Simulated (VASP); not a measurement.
A run of VASP 6.6.1 is set up as follows.

File POSCAR:

```
GaF
1.0
    0.0000000000      2.8462400000      2.8462400000
    2.8462400000      0.0000000000      2.8462400000
    2.8462400000      2.8462400000      0.0000000000
Ga F
1 1
Direct
    0.2500000000      0.2500000000      0.2500000000
    0.0000000000      0.0000000000      0.0000000000
```

INCAR.step1

```
SYSTEM = GaF
PREC = Accurate
ENCUT = 520
EDIFF = 1E-5
ISMEAR = -1
SIGMA = 0.05
LREAL = .FALSE.
LASPH = .TRUE.
NELM = 60
ALGO = Normal
ISIF = 2
LWAVE = .TRUE.
GGA = PE
NBANDS = 17
```

INCAR.step2

```
SYSTEM = GaF
PREC = Accurate
ENCUT = 520
EDIFF = 1E-6
ISMEAR = -1
SIGMA = 0.05
LREAL = .FALSE.
LASPH = .TRUE.
NELM = 60
ALGO = Normal
ISIF = 2
LWAVE = .FALSE.
LCHARG = .TRUE.
METAGGA = R2SCAN
LHFCALC = .TRUE.
AEXX = 0.1
LMIXTAU = .TRUE.
PRECFOCK = Normal
LELF = .TRUE.
LVHAR = .TRUE.
ISTART = 1
NBANDS = 17
```

Contents of KPOINTS:

```
Automatic mesh
0
G
  4 4 4
  0 0 0
```

Potentials or basis: VASP PAW PBE potentials, release 64 (Ga_d, F).

The run is started by

```bash
$ cat potpaw_PBE.64/Ga_d/POTCAR potpaw_PBE.64/F/POTCAR > POTCAR
$ cp INCAR.step1 INCAR
$ mpirun -np 1 vasp_std > vasp.out
$ cp INCAR.step2 INCAR
$ mpirun -np 1 vasp_std > vasp.out
```

Problem. What does it give for the band gap on the k mesh?

Solution. 3.05 eV (least direct gap 3.06 eV).

Problem. What does it give for the pressure?

Solution. -1.4 GPa.

Caveat: the k points lie up to 0.48 Å⁻¹ apart; the PAW data sets were made with another functional, which shifts forces and pressure a little. A k mesh can miss the band edges.

Timing: the r2SCANh single point behind this (2 atoms in its input) took 5.4 min on one MPI rank of Intel Xeon Platinum 8488C (Sapphire Rapids). The host was shared, so the time is rough.
